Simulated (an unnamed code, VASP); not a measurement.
LiS4 in VASP and in the unnamed code

```
Li S
1.0
     5.00778    0.00000    0.00000
     0.00000    5.00778    0.00000
     0.00000    0.00000    3.90297
Li S
1 4
Direct
  0.00000 0.00000 0.00000
  0.27771 0.27771 0.50000
  0.72229 0.72229 0.50000
  0.72229 0.27771 0.50000
  0.27771 0.72229 0.50000
```

Alike in both runs: functional PBE; k mesh 8 × 8 × 10; occupations gaussian, width 0.1 eV; no spin polarisation.

The unnamed code relaxed the structure, and its values are those at the end. VASP's run is a single point on that final structure, the one shown.

```csv
,VASP,unnamed code
version,VASP 6.6.1,unnamed code
potentials or method,"VASP PAW PBE potentials, release 64 (Li_sv, S), cutoff 520 eV","scalar-relativistic, plane waves, PAW"
valence electrons in the cell,27,27
```

|  | VASP | unnamed code | unnamed code less VASP |
| --- | --- | --- | --- |
| gap on the k mesh at the Fermi level (eV) | none | none | - |
| rms of the force components (eV/Å) | 0.036 | 0.000 | -0.0357 |

A gap of «none» marks a metal or a gap that the smearing closes. The functional is the same, so the differences come from potentials, cutoffs and numerics.

Noted on VASP's run: the cutoff is short for stress, so the pressure is rough.

Cost of the runs:

- unnamed code: 60 s of wall time on 1 thread of an Arm Neoverse V2, started by `dft run input.yaml --threads 1 --pin off --max-ram 2048MiB --backend cpu --events-out ev --progress --plain --runs-dir out`.

Each time is that of a single run on a shared host, so it is rough. The unnamed code's time covers its whole relaxation, of 7 steps. The unnamed code was a development build.
